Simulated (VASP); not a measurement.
A run of VASP 6.6.1 is set up as follows.

INCAR

```
PREC = Accurate ; ENCUT = 600
EDIFF = 1E-6 ; ISMEAR = 0
SIGMA = 0.02 ; LREAL = F
LASPH = T ; NELM = 120
ALGO = Normal ; ISIF = 2
LWAVE = F ; LCHARG = F
GGA = PE ; NBANDS = 20
GGA_COMPAT = F
```

File KPOINTS:

```
regular mesh
0
Gamma
  6 4 6
```

Contents of POSCAR:

```
BeH2
1.0
    4.2317696784      0.0000000000     -0.0004100444
    0.0000000000      5.2835269540      0.0000000000
   -0.0068849687      0.0000000000      4.5954243417
Be H
4 8
Direct
    0.1444272958      0.1202274556      0.7573316551
    0.5000000000      0.8193557047      0.0000000000
    0.8555727042      0.1202274556      0.2426683449
    0.0000000000      0.5131158589      0.0000000000
    0.4401140496      0.9856752095      0.7531893644
    0.0000000000      0.0109638236      0.0000000000
    0.0000000000      0.0212218239      0.5000000000
    0.1623573650      0.3892925064      0.7588532443
    0.5598859504      0.9856752095      0.2468106356
    0.2565508465      0.6557606078      0.1298464632
    0.7434491535      0.6557606078      0.8701535368
    0.8376426350      0.3892925064      0.2411467557
```

Potentials or basis: VASP PAW PBE potentials, release 64 (Be, H).

The run is started by

```console
$ cat potpaw_PBE.64/Be/POTCAR potpaw_PBE.64/H/POTCAR > POTCAR
$ mpirun -np 1 vasp_std > vasp.out
```

Question: What does it give for the pressure?

Answer: 0.1 GPa.

Question: Estimate the band gap on the k mesh.

Answer: 4.19 eV (least direct gap 5.06 eV).

Forces on the atoms (eV/Å):
```
Be  -0.001  0.003 -0.008
Be   0.000  0.001  0.000
Be   0.001  0.003  0.008
Be   0.000  0.008  0.000
H    0.008 -0.001 -0.007
H    0.000 -0.010  0.000
H    0.000 -0.004  0.000
H    0.002  0.005 -0.007
H   -0.008 -0.001  0.007
H    0.000 -0.003  0.005
H    0.000 -0.003 -0.005
H   -0.002  0.005  0.007
```

A k mesh can miss the band edges.

The PBE single point behind this (12 atoms in its input) took 62 s (wall time) on one MPI rank of Intel Xeon Platinum 8559C (Emerald Rapids). The host was shared, so the time is rough.
